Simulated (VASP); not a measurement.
The system is AlAs4.

```xyz
5
Lattice="4.7300 0.0000 0.0000 0.0000 4.7300 0.0000 0.0000 0.0000 4.7300" Properties=species:S:1:pos:R:3 pbc="T T T"
Al    0.0000    0.0000    0.0000
As    3.2637    1.4663    3.2637
As    1.4663    3.2637    3.2637
As    3.2637    3.2637    1.4663
As    1.4663    1.4663    1.4663
```

| Property | Result |
| --- | --- |
| Program | VASP 6.6.1 |
| Task | relaxation of cell and atoms |
| Functional | PBE |
| Potentials or basis | VASP PAW PBE potentials, release 64 (Al, As) |
| Cutoff | 500 eV |
| k mesh | 4 × 4 × 4 |
| Occupations | gaussian, width 0.2 eV |
| Spin | no spin polarisation |

At the start: pressure 5.9 GPa; volume 21.16 Å³/atom.

**Question.** How do energy, volume and symmetry change on relaxing?

**Answer.** Over 5 steps the energy falls by 42.4 meV/atom and the volume is 22.66 Å³/atom (+7.1 %); space group P-43m (No. 215, to 0.1 Å) before and after.

Step by step:
```csv
step,energy change (eV),largest force (eV/Å),pressure (GPa),volume (Å³)
1,0.0000,1.1260,5.93,105.82
2,-0.1647,0.2364,-2.51,118.29
3,-0.2107,0.0802,-0.24,113.88
4,-0.2106,0.0950,-0.14,113.72
5,-0.2122,0.0784,-0.05,113.29
```

Final structure:
```cif
data_structure
_symmetry_space_group_name_H-M 'P 1'
_symmetry_Int_Tables_number 1
_cell_length_a 4.8387
_cell_length_b 4.8387
_cell_length_c 4.8387
_cell_angle_alpha 90.000
_cell_angle_beta 90.000
_cell_angle_gamma 90.000
_cell_volume 113.29
loop_
_atom_site_label
_atom_site_type_symbol
_atom_site_fract_x
_atom_site_fract_y
_atom_site_fract_z
_atom_site_occupancy
Al1 Al 0.00000 0.00000 0.00000 1
As1 As 0.69478 0.30522 0.69478 1
As2 As 0.30522 0.69478 0.69478 1
As3 As 0.69478 0.69478 0.30522 1
As4 As 0.30522 0.30522 0.30522 1
```

Caveat: an odd number of electrons without spin polarisation forces a metal; a magnetic or distorted state may lie lower; the relaxation stopped at a loose force limit of 0.08 eV/Å, so its end isn't a converged minimum.

The PBE cell relaxation behind this (5 atoms in its input) took 1.8 min (wall time) on one MPI rank of Intel Xeon (Emerald Rapids). The command was `mpirun -np 1 vasp_std > vasp.out`. The host was shared with other jobs, which can slow a run.
